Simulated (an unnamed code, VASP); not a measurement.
## One calculation of Bi, two programs

```xyz
1
Lattice="14.0000 0.0000 0.0000 0.0000 14.4000 0.0000 0.0000 0.0000 14.8000" Properties=species:S:1:pos:R:3 pbc="T T T"
Bi    7.0000    7.2000    7.4000
```

Alike in both runs: task single point; functional PBE0; k mesh 1 × 1 × 1; occupations fermi-dirac, width 0.01 eV; collinear spin.

|  | VASP | unnamed code |
| --- | --- | --- |
| version | VASP 6.6.1 | unnamed code |
| potentials or method | VASP PAW PBE potentials, release 64 (Bi_d) | plane waves (420 eV) with PAW, scalar-relativistic |
| plane-wave cutoff (eV) | 520 | 420 |
| valence electrons in the cell | 15 | 15 |

```csv
,VASP,unnamed code,unnamed code less VASP
gap on the k mesh at the Fermi level (eV),3.76,3.74,-0.019
net moment per atom (μB),3.00,3.00,0.000
size of the moment on the site where the two differ most (μB),1.32,3.00,+1.684
```

Site moments also hang on the region over which each program counts them. The unnamed code's warnings: stability check not made, xc potential rough in thin density.

Neither program's run includes spin-orbit coupling.

Run times:

- unnamed code: 22 s of wall time on 4 threads of an Arm Neoverse V1, started by `dft run input.yaml --threads 4 --pin off --max-ram 10240MiB --backend cpu --events-out ev --progress --plain --runs-dir out`.

Each time is that of a single run on a host shared with other jobs, which can slow it. A run may also have computed things that aren't shown. The unnamed code was a development build.
